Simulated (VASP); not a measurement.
A run of VASP 6.6.1:

INCAR

```
PREC = Accurate
ENCUT = 600
EDIFF = 1E-6
ISMEAR = 0
SIGMA = 0.15
LREAL = False
LASPH = True
NELM = 120
ALGO = Normal
ISIF = 2
LWAVE = False
LCHARG = False
GGA = PE
NBANDS = 41
GGA_COMPAT = False
```

KPOINTS

```
regular mesh
0
Gamma
  3 3 3
```

POSCAR

```
Ga2SnO4
1.0
    0.0000000000      2.9492318441      5.4143221999
    2.9482603162      0.0000000000      5.4143221999
    2.9482603162      2.9492318441      0.0000000000
Ga Sn O
2 1 4
Direct
    0.3553565520      0.3553565520      0.6446434480
    0.6446434480      0.6446434480      0.3553565520
    0.0000000000      0.0000000000      0.0000000000
    0.0000000000      0.0000000000      0.5000000000
    0.5000000000      0.5000000000      0.0000000000
    0.1860892298      0.1860892298      0.8139107702
    0.8139107702      0.8139107702      0.1860892298
```

Potentials or basis: VASP PAW PBE potentials, release 64 (Ga_d, Sn_d, O).

Command:

```bash
$ cat potpaw_PBE.64/Ga_d/POTCAR potpaw_PBE.64/Sn_d/POTCAR potpaw_PBE.64/O/POTCAR > POTCAR
$ mpirun -np 1 vasp_std > vasp.out
```

Hardware: 1 thread of Intel(R) Xeon(R) Processor (Emerald Rapids), with other jobs on the host.

Question: How long does it take, and how much memory?

Answer: It took 83 s on 1 thread of Intel(R) Xeon(R) Processor (Emerald Rapids) (shared host), peak memory 0.29 GiB. Counts: scf iterations 15, k points 8.
